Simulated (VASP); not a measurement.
Wanted: the native input for a VASP 6.6.1 run.

* Task: single point
* Functional: PBE
* Dispersion: D3(BJ)
* Potentials or basis: VASP PAW PBE potentials, release 64 (Sb, Ga_d, O, C)
* Cutoff: 520 eV
* k mesh: 6 × 6 × 1
* Occupations: gaussian, width 0.1 eV
* Spin: no spin polarisation
* Dipole correction: yes
* Further INCAR settings: ALGO = Normal; EDIFF = 1e-06; NBANDS = 32

The structure of Ga2Sb2CO lies in POSCAR:

```
Ga2Sb2CO
1.0
    4.3343814621      0.0000000000      0.0000000000
   -2.1671907311      3.7536844559      0.0000000000
    0.0000000000      0.0000000000     23.3197422777
Sb Ga O C
2 2 1 1
Direct
    0.0000000000      0.0000000000      0.1715284823
    0.3333333333      0.6666666667      0.3301590654
    0.3333333333      0.6666666667      0.2094685204
    0.6666666667      0.3333333333      0.3632005095
    0.8888888889      1.0000000000      0.5218643557
    0.8888888889      1.0000000000      0.5711787943
```

These files were run (other wordings do the same):

INCAR

```
SYSTEM = Ga2Sb2CO
ALGO = Normal
DIPOL = 0.5 0.5 0.361
EDIFF = 1E-6
ENCUT = 520
GGA = PE
IDIPOL = 3
ISIF = 2
ISMEAR = 0
IVDW = 12
LASPH = .True.
LCHARG = .False.
LDIPOL = .True.
LREAL = .False.
LWAVE = .False.
NBANDS = 32
NELM = 100
PREC = Accurate
SIGMA = 0.1
```

KPOINTS

```
k-points
0
Gamma
  6 6 1
  0 0 0
```

Potentials or basis: VASP PAW PBE potentials, release 64 (Sb, Ga_d, O, C).

Launch:

```sh
$ cat potpaw_PBE.64/Sb/POTCAR potpaw_PBE.64/Ga_d/POTCAR potpaw_PBE.64/O/POTCAR potpaw_PBE.64/C/POTCAR > POTCAR
$ mpirun -np 1 vasp_std > vasp.out
```

It gave:

```
Largest force              : 0.715 eV/Å
Band gap on the k mesh     : 0.04 eV (least direct gap 0.14 eV)
Dispersion energy per atom : -0.162 eV
```

Caveat: spin-orbit coupling is left out, which moves the levels of the heavy elements.

Run time: 6.8 min on 1 thread of Intel(R) Xeon(R) Platinum 8175M CPU @ 2.50GHz (Skylake/Cascade Lake) (shared host), peak memory 0.62 GiB.
